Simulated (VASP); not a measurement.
Set up this calculation in VASP 6.6.1, as the native input.

* Task: single point
* Functional: r2SCAN
* Potentials or basis: VASP PAW PBE potentials, release 64 (Zn, O)
* Cutoff: 520 eV
* k mesh: 12 × 12 × 6
* Occupations: gaussian, width 0.02 eV
* Spin: no spin polarisation
* Dipole correction: no
* Further INCAR settings: ALGO = Normal; EDIFF = 1e-07; NBANDS = 26

Crystal: ZnO.

```
Zn O
1.0
     3.28339    0.00000    0.00000
    -1.64170    2.84350    0.00000
     0.00000    0.00000    4.89957
Zn O
2 2
Direct
  0.66667 0.33333 0.49257
  0.33333 0.66667 0.99257
  0.66667 0.33333 0.88774
  0.33333 0.66667 0.38774
```

This cell differs from its parent crystal: uniaxial strain along c: -6.0 %.

The input as run:

POSCAR

```
ZnO
1.0
    3.2833922535      0.0000000000      0.0000000000
   -1.6416961268      2.8435011021      0.0000000000
    0.0000000000      0.0000000000      4.8995728459
Zn O
2 2
Direct
    0.6666666681      0.3333333319      0.4925697785
    0.3333333319      0.6666666681     -0.0074302215
    0.6666666654      0.3333333346      0.8877402215
    0.3333333346      0.6666666654      0.3877402215
```

INCAR.step1

```
PREC = Accurate ; ENCUT = 520
ISMEAR = 0 ; SIGMA = 0.02
LREAL = F ; LASPH = T
NELM = 60 ; NBANDS = 26
GGA = PE ; ALGO = Normal
EDIFF = 1E-4 ; LWAVE = T
LCHARG = F
```

INCAR.step2

```
PREC = Accurate ; ENCUT = 520
EDIFF = 1E-7 ; ISMEAR = 0
SIGMA = 0.02 ; LREAL = F
LASPH = T ; NELM = 60
ALGO = Normal ; ISIF = 2
LWAVE = F ; LCHARG = T
METAGGA = R2SCAN ; LMIXTAU = T
LELF = T ; LVHAR = T
NBANDS = 26 ; ISTART = 1
```

KPOINTS

```
regular mesh
0
Gamma
  12 12 6
```

Potentials or basis: VASP PAW PBE potentials, release 64 (Zn, O).

Command:

```sh
$ cat potpaw_PBE.64/Zn/POTCAR potpaw_PBE.64/O/POTCAR > POTCAR
$ cp INCAR.step1 INCAR
$ mpirun -np 1 vasp_std > vasp.out
$ cp INCAR.step2 INCAR
$ mpirun -np 1 vasp_std > vasp.out
```

Results of the run:

The pressure is 5.9 GPa, the largest force is 0.304 eV/Å and the band gap on the k mesh is 1.36 eV.

Caveat: the cell differs from its parent crystal (uniaxial strain along c: -6.0 %); the stress differs along the axes, from 2 to 13 GPa; the PAW data sets were made with another functional, which shifts forces and pressure a little.

Wall time 3.1 min on 1 thread of AMD EPYC 9R45 96-Core Processor (Zen 5), on a shared host, peak memory 0.18 GiB.
